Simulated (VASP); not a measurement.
# NaCl (Fm-3m) in VASP: notebook

NaCl is run at these levels: r2SCAN; tasks: single point.

Everything below comes from runs of VASP 6.6.1. Logs are shortened: lines on timing, memory, paths and dates and some standing lists are left out, and cuts for length are marked.

### Step 1. The cell of the first run

It takes space group Fm-3m (No. 225, cubic). The conventional cell has a = 5.309 Å, b = 5.309 Å, c = 5.309 Å, α = 90.00°, β = 90.00°, γ = 90.00°. Within 3.5 Å of Na (site symmetry m-3m) lie 6 Cl at 2.65 Å. Cl (site symmetry m-3m) has 6 Na at 2.65 Å within 3.5 Å.

### Step 2. Single point, r2SCAN

Input file POSCAR:

```
NaCl
1.0
    0.0000000000      2.6546498423      2.6546498423
    2.6546498423      0.0000000000      2.6546498423
    2.6546498423      2.6546498423      0.0000000000
Na Cl
1 1
Direct
    0.0000000000      0.0000000000      0.0000000000
    0.5000000000      0.5000000000      0.5000000000
```

Input file INCAR.step1:

```
PREC = Accurate
ENCUT = 550
ISMEAR = 0
SIGMA = 0.02
LREAL = F
LASPH = T
NELM = 120
NBANDS = 14
GGA = PE
ALGO = Normal
EDIFF = 1E-5
LWAVE = T
LCHARG = F
GGA_COMPAT = F
```

Input file INCAR.step2:

```
PREC = Accurate
ENCUT = 550
EDIFF = 1E-6
ISMEAR = 0
SIGMA = 0.02
LREAL = F
LASPH = T
NELM = 120
ALGO = Normal
ISIF = 2
LWAVE = F
LCHARG = F
METAGGA = R2SCAN
LMIXTAU = T
NBANDS = 14
ISTART = 1
GGA_COMPAT = F
```

Input file KPOINTS:

```
regular mesh
0
Gamma
  8 8 8
```

Potentials or basis: VASP PAW PBE potentials, release 64 (Na_pv, Cl).

Command:

```
cat potpaw_PBE.64/Na_pv/POTCAR potpaw_PBE.64/Cl/POTCAR > POTCAR
cp INCAR.step1 INCAR
mpirun -np 1 vasp_std > vasp.out
cp INCAR.step2 INCAR
mpirun -np 1 vasp_std > vasp.out
```

OUTCAR:

```text
PREC = Accurate
   ENCUT = 550
   EDIFF = 1E-6
   ISMEAR = 0
   LREAL = F
   LASPH = T
   NELM = 120
   ISIF = 2
   METAGGA = R2SCAN
   ISTART = 1

 ion  position               nearest neighbor table
   1  0.000  0.000  0.000-   2 2.65   2 2.65   2 2.65   2 2.65   2 2.65   2 2.65
   2  0.500  0.500  0.500-   1 2.65   1 2.65   1 2.65   1 2.65   1 2.65   1 2.65

  LATTYP: Found a face centered cubic cell.
 ALAT       =     5.3092996846

  Lattice vectors:

 A1 = (   0.0000000000,   2.6546498423,   2.6546498423)
 A2 = (   2.6546498423,   0.0000000000,   2.6546498423)
 A3 = (   2.6546498423,   2.6546498423,   0.0000000000)

Analysis of symmetry for initial positions (statically):
=====================================================================
 Subroutine PRICEL returns:
 Original cell was already a primitive cell.

 Routine SETGRP: Setting up the symmetry group for a
 face centered cubic supercell.

 Subroutine GETGRP returns: Found 48 space group operations
 (whereof 48 operations were pure point group operations)
 out of a pool of 48 trial point group operations.

The static configuration has the point symmetry O_h .

Analysis of symmetry for dynamics (positions and initial velocities):
=====================================================================
 Subroutine PRICEL returns:
 Original cell was already a primitive cell.

 Routine SETGRP: Setting up the symmetry group for a
 face centered cubic supercell.

 Subroutine GETGRP returns: Found 48 space group operations
 (whereof 48 operations were pure point group operations)
 out of a pool of 48 trial point group operations.

The dynamic configuration has the point symmetry O_h .

 Subroutine INISYM returns: Found 48 space group operations
 (whereof 48 operations are pure point group operations),
 and found     1 'primitive' translations

----------------------------------------------------------------------------------------

                                     Primitive cell

  volume of cell :      37.4155

  direct lattice vectors                    reciprocal lattice vectors
     0.000000000  2.654649842  2.654649842    -0.188348758  0.188348758  0.188348758
     2.654649842  0.000000000  2.654649842     0.188348758 -0.188348758  0.188348758
     2.654649842  2.654649842  0.000000000     0.188348758  0.188348758 -0.188348758

  length of vectors
     3.754241810  3.754241810  3.754241810     0.326229618  0.326229618  0.326229618

  position of ions in fractional coordinates (direct lattice)
     0.000000000  0.000000000  0.000000000
     0.500000000  0.500000000  0.500000000
[... 89 lines left out ...]
   NUPDOWN=      -1.0000    fix difference up-down
   EMIN   =  10.00;   EMAX   =-10.00  energy-range for DOS
   EFERMI =   0.00;   METHOD = LEGACY
   ISMEAR =     0;   SIGMA  =   0.02  broadening in eV -4-tet -1-fermi 0-gaus
   EFERMI_NEDOS =   21; number of points for ismear=-14 and -15
   IALGO  =     38    algorithm
   IMIX   =      4    mixing-type and parameters
     AMIX     =   0.40;   BMIX     =  1.00
     AMIX_MAG =   1.60;   BMIX_MAG =  1.00
  volume/ion in A,a.u.               =      18.71       126.25
  Fermi-wavevector in a.u.,A,eV,Ry     =   1.179687  2.229286 18.934715  1.391662
  Thomas-Fermi vector in A             =   2.315994
   LORBIT       =      0    0 simple, 1 ext, 2 COOP (PROOUT), +10 PAW based schemes
   METAGGA = R2SCAN    functional components
   LHFCALC =     F    Hartree Fock is set to
   AEXX    =    0.0000 exact exchange contribution
   IVDW    =     0    specifies the selected vdW correction
   LEPSILON=     F    determine dielectric tensor
   LRPA    =     F    only Hartree local field effects (RPA)
 non-spin polarized calculation
 Gauss-broadening in eV      SIGMA  =   0.02
  energy-cutoff  :      550.00
  volume of cell :       37.42
 maximum number of plane-waves:      1108
 NGX is ok and might be reduce to    30

 number of electron      14.0000001 magnetization

 Free energy of the ion-electron system (eV)
  ---------------------------------------------------
  ext. energy  EPLUGINS =         0.00000000
  ---------------------------------------------------
  free energy    TOTEN  =       -13.68456090 eV

  energy without entropy =      -13.68456090  energy(sigma->0) =      -13.68456090

 E-fermi :   0.1779     XC(G=0):  -9.5166

 val. band max:        0.0257825984   @ k =   0.0000   0.0000   0.0000
 cond. band min:       6.8104028347   @ k =   0.0000   0.0000   0.0000
 fundamental gap:      6.7846202363
 Fermi energy:         0.1779292394

 k-point     1 :       0.0000    0.0000    0.0000
  band No.  band energies     occupation
      1     -21.2283      2.00000
      2     -21.2283      2.00000
      3     -21.2283      2.00000
      4     -13.6917      2.00000
      5       0.0258      2.00000
      6       0.0258      2.00000
      7       0.0258      2.00000
      8       6.8104      0.00000
      9      11.9030      0.00000
     10      11.9030      0.00000
     11      11.9030      0.00000
     12      14.4043      0.00000
     13      14.4043      0.00000
     14      16.4085      0.00000
[... 377 lines left out ...]
      1     -21.2811      2.00000
      2     -21.2444      2.00000
      3     -21.2366      2.00000
      4     -13.0686      2.00000
      5      -2.1735      2.00000
      6      -1.0360      2.00000
      7      -0.5691      2.00000
      8       9.5065      0.00000
      9      11.0135      0.00000
     10      12.0440      0.00000
     11      13.2679      0.00000
     12      16.1776      0.00000
     13      17.9362      0.00000
     14      18.7118      0.00000

 [... further k-points ...]

------------------------ aborting loop because EDIFF is reached ----------------------------------------

  FORCE on cell =-STRESS in cart. coord.  units (eV):
  Direction    XX          YY          ZZ          XY          YZ          ZX
  --------------------------------------------------------------------------------------
  -------------------------------------------------------------------------------------
  Total        1.4778621      1.4778621      1.4778621      0.0000000     -0.0000000     -0.0000000
  in kB       63.2838330     63.2838330     63.2838330      0.0000000     -0.0000000     -0.0000000
  external PRESSURE =      63.2838330 kB  Pullay stress =       0.0000000 kB

 VOLUME and BASIS-vectors are now :
 -----------------------------------------------------------------------------
  energy-cutoff  :      550.00
  volume of cell :       37.42
      direct lattice vectors                 reciprocal lattice vectors
     0.000000000  2.654649842  2.654649842    -0.188348758  0.188348758  0.188348758
     2.654649842  0.000000000  2.654649842     0.188348758 -0.188348758  0.188348758
     2.654649842  2.654649842  0.000000000     0.188348758  0.188348758 -0.188348758

 POSITION                                       TOTAL-FORCE (eV/Angst)
 -----------------------------------------------------------------------------------
      0.00000      0.00000      0.00000        -0.000000      0.000000      0.000000
      2.65465      2.65465      2.65465         0.000000     -0.000000     -0.000000
 -----------------------------------------------------------------------------------
    total drift:                               -0.000000      0.000000      0.000000

  FREE ENERGIE OF THE ION-ELECTRON SYSTEM (eV)
  ---------------------------------------------------
  free  energy   TOTEN  =       -13.6845609021 eV

  energy  without entropy=      -13.6845609021  energy(sigma->0) =      -13.68456090
```

OUTCAR.step1:

```text
PREC = Accurate
   ENCUT = 550
   ISMEAR = 0
   LREAL = F
   LASPH = T
[... 629 lines left out ...]
 -----------------------------------------------------------------------------------
      0.00000      0.00000      0.00000        -0.000000     -0.000000     -0.000000
      2.65465      2.65465      2.65465         0.000000      0.000000      0.000000
 -----------------------------------------------------------------------------------
    total drift:                               -0.000000      0.000000      0.000000

  FREE ENERGIE OF THE ION-ELECTRON SYSTEM (eV)
  ---------------------------------------------------
  free  energy   TOTEN  =        -6.5934711960 eV

  energy  without entropy=       -6.5934711960  energy(sigma->0) =       -6.59347120
```

Wall time 94 s (1 thread of Intel Xeon 8481C, shared host); peak memory 0.17 GiB.

What came out:

- Free energy: -13.6846 eV
- Pressure: 6.3 GPa
- Band gap on the k mesh: 6.78 eV

Levels at points of the mesh, in eV from the valence-band top:
```tsv
k point	band 4	band 5	band 6	band 7	band 8	band 9	band 10	band 11
(0.00, 0.00, 0.00)	-13.72	0.00	0.00	0.00	6.78	11.88	11.88	11.88
(0.50, 0.00, 0.00)	-13.14	-2.55	-0.41	-0.41	8.27	12.18	12.18	13.23
(0.50, 0.50, 0.00)	-13.09	-2.23	-0.81	-0.81	8.39	8.96	13.68	16.67
```

Caveat: the cell stands under pressure; the PAW data sets were made with another functional, which shifts forces and pressure a little.

### Step 3. Single point, r2SCAN

POSCAR is that of step 2.

Input file INCAR.step1:

```
SYSTEM = NaCl
PREC = Accurate ; ENCUT = 550
ISMEAR = 0 ; SIGMA = 0.02
LREAL = .False. ; LASPH = .True.
NELM = 120 ; NBANDS = 14
GGA = PE ; ALGO = Normal
EDIFF = 1E-5 ; LWAVE = .True.
LCHARG = .False. ; GGA_COMPAT = .False.
```

Input file INCAR.step2:

```
SYSTEM = NaCl
PREC = Accurate ; ENCUT = 550
EDIFF = 1E-6 ; ISMEAR = 0
SIGMA = 0.02 ; LREAL = .False.
LASPH = .True. ; NELM = 120
ALGO = Normal ; ISIF = 2
LWAVE = .False. ; LCHARG = .False.
METAGGA = R2SCAN ; LMIXTAU = .True.
NBANDS = 14 ; ISTART = 1
GGA_COMPAT = .False.
```

Input file KPOINTS:

```
regular mesh
0
Gamma
  8 8 8
  0 0 0
```

Potentials or basis: VASP PAW PBE potentials, release 64 (Na_pv, Cl).

Command:

```
cat potpaw_PBE.64/Na_pv/POTCAR potpaw_PBE.64/Cl/POTCAR > POTCAR
cp INCAR.step1 INCAR
mpirun -np 1 vasp_std > vasp.out
cp INCAR.step2 INCAR
mpirun -np 1 vasp_std > vasp.out
```

It took 65 s on 1 thread of Intel Xeon 8481C, shared host; peak memory 0.17 GiB.

The run converged. Its results:

* Free energy: -13.6846 eV
* Pressure: 6.3 GPa
* Band gap on the k mesh: 6.78 eV

Levels at points of the mesh, in eV from the valence-band top:
```
           k point  band 4  band 5  band 6  band 7  band 8  band 9  band 10  band 11
(0.00, 0.00, 0.00)  -13.72    0.00    0.00    0.00    6.78   11.88    11.88    11.88
(0.50, 0.00, 0.00)  -13.14   -2.55   -0.41   -0.41    8.27   12.18    12.18    13.23
(0.50, 0.50, 0.00)  -13.09   -2.23   -0.81   -0.81    8.39    8.96    13.68    16.67
```

Caveat: the cell stands under pressure; the PAW data sets were made with another functional, which shifts forces and pressure a little. r2SCAN opens gaps a little over a GGA but as a rule still falls short of measured ones.
